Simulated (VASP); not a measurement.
Set up this calculation in VASP 6.6.1, as the native input.

* Task: single point
* Functional: PBE
* Potentials or basis: VASP PAW PBE potentials, release 64 (N)
* Cutoff: 520 eV
* k mesh: 2 × 2 × 2
* Occupations: gaussian, width 0.01 eV
* Spin: no spin polarisation
* Dipole correction: no
* Further INCAR settings: ALGO = Normal; EDIFF = 1e-06; NBANDS = 30

The structure of N lies in POSCAR:

```
N
1.0
    5.4488770000      0.0000000000      0.0000000000
    0.0000000000      5.4488770000      0.0000000000
    0.0000000000      0.0000000000      5.4488770000
N
8
Direct
    0.0519497871      0.0454297280      0.0409412802
    0.4157733786      0.9623856439      0.5429379301
    0.5574047643      0.4229686227      0.9559705605
    0.9792559091      0.5633658091      0.4028345657
    0.9115454432      0.9438271409      0.9425771586
    0.5688353765      0.0661169265      0.4711240500
    0.4667747134      0.5422196170      0.0890361445
    0.0469111342      0.4305344019      0.5442593033
```

One way to write it, as run:

INCAR

```
PREC = Accurate
ENCUT = 520
EDIFF = 1E-6
ISMEAR = 0
SIGMA = 0.01
LREAL = False
LASPH = True
NELM = 120
ALGO = Normal
ISIF = 2
LWAVE = False
LCHARG = False
GGA = PE
NBANDS = 30
GGA_COMPAT = False
```

KPOINTS

```
Automatic mesh
0
Gamma
  2 2 2
```

Potentials or basis: VASP PAW PBE potentials, release 64 (N).

Command:

```bash
$ cat potpaw_PBE.64/N/POTCAR > POTCAR
$ mpirun -np 1 vasp_std > vasp.out
```

It gave:

```
Pressure               : 5.2 GPa
Largest force          : 5.395 eV/Å
Band gap on the k mesh : 7.06 eV (least direct gap 7.10 eV)
```

Caveat: the k points lie up to 0.58 Å⁻¹ apart; the standard files for N, O and F lose accuracy on very short bonds; this functional lacks dispersion, which holds the molecules together, so the pressure and a relaxed volume are unreliable; forces of over 1 eV/Å act on the atoms, so gaps and moduli don't describe the material at rest.

Run time: 28 s on 1 thread of Intel Xeon 8481C (shared host), peak memory 0.25 GiB.
